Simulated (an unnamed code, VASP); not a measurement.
# Si4C: VASP beside the unnamed code

Contents of INCAR:

```
SYSTEM = Si4C
PREC     = Accurate       ! precision mode
ENCUT    = 600            ! plane-wave cutoff, eV
EDIFF    = 1E-6           ! SCF threshold, eV
ISMEAR   = 0              ! smearing method
SIGMA    = 0.1            ! smearing width, eV
LREAL    = .FALSE.        ! projectors in reciprocal space
LASPH    = .TRUE.         ! aspherical terms in the spheres
NELM     = 60             ! most SCF steps
ALGO     = Normal         ! electronic algorithm
ISIF     = 3              ! what is computed and relaxed
LWAVE    = .FALSE.        ! write WAVECAR
LCHARG   = .FALSE.        ! write CHGCAR
GGA      = PE             ! functional
IBRION   = 2              ! ionic algorithm
NSW      = 90             ! ionic steps
EDIFFG   = -0.04          ! ionic threshold
```

The input KPOINTS:

```
Automatic mesh
0
G
  6 6 6
  0 0 0
```

Contents of POSCAR:

```
Si4C
1.0
   -3.0755714600      3.0755714600      1.9451621900
    3.0755714600     -3.0755714600      1.9451621900
    3.0755714600      3.0755714600     -1.9451621900
Si C
4 1
Direct
    0.8000000000      0.4000000000      0.2000000000
    0.2000000000      0.6000000000      0.8000000000
    0.6000000000      0.8000000000      0.4000000000
    0.4000000000      0.2000000000      0.6000000000
    0.0000000000      0.0000000000      0.0000000000
```

Input for the unnamed code:

```yaml
crystal:
  lattice:
    - [-3.07557146, 3.07557146, 1.94516219]
    - [3.07557146, -3.07557146, 1.94516219]
    - [3.07557146, 3.07557146, -1.94516219]
  atoms:
    - { symbol: Si, position: [0.8, 0.4, 0.2] }
    - { symbol: Si, position: [0.2, 0.6, 0.8] }
    - { symbol: Si, position: [0.6, 0.8, 0.4] }
    - { symbol: Si, position: [0.4, 0.2, 0.6] }
    - { symbol: C, position: [0.0, 0.0, 0.0] }
basis:
  ecutwfc: 420
kpoints:
  mp_grid: { grid: [6, 6, 6] }
hamiltonian:
  xc: pbe
scf:
  occupations: { method: gaussian, width: 0.1 }
  lower_state_search: "off"
output:
  forces: true
  stress: true
  eigenvalues: true
relax:
  adjacent_minimum: "off"
  f_tol: 0.04
  max_steps: 70
  cell: { stress_tol: 0.4 }
```

Alike in both runs: task relaxation of cell and atoms; functional PBE; k mesh 6 × 6 × 6; occupations gaussian, width 0.1 eV; no spin polarisation.

```csv
,VASP,unnamed code
version,VASP 6.6.1,unnamed code
potentials or method,"VASP PAW PBE potentials, release 64 (Si, C), cutoff 600 eV","scalar-relativistic, plane waves, PAW"
valence electrons in the cell,20,20
```

The unnamed code gave:

```
gap on the k mesh at the Fermi level, each at its own relaxed structure (eV) : none
relaxed volume (Å³/atom)                                                     : 12.43
relaxed cell length with the largest relative difference (Å)                 : 4.823
```

Which values does VASP return?

gap on the k mesh at the Fermi level, each at its own relaxed structure (eV): none; relaxed volume (Å³/atom): 12.44; relaxed cell length with the largest relative difference (Å): 4.814.

A gap of «none» marks a metal or a gap that the smearing closes.

Noted on VASP's run: the volume moved by over 15 %.

Time and hardware:

- unnamed code: 23 s of wall time on 1 thread of an Intel Xeon Platinum 8488C (Sapphire Rapids), started by `dft run input.yaml --threads 1 --pin off --max-ram 2560MiB --backend cpu --events-out ev --progress --plain --runs-dir out`.

Each time is that of a single run on a shared host, so it is rough. The unnamed code's time covers its whole relaxation, of 13 steps. The unnamed code was a development build. These times show the scale of the cost.
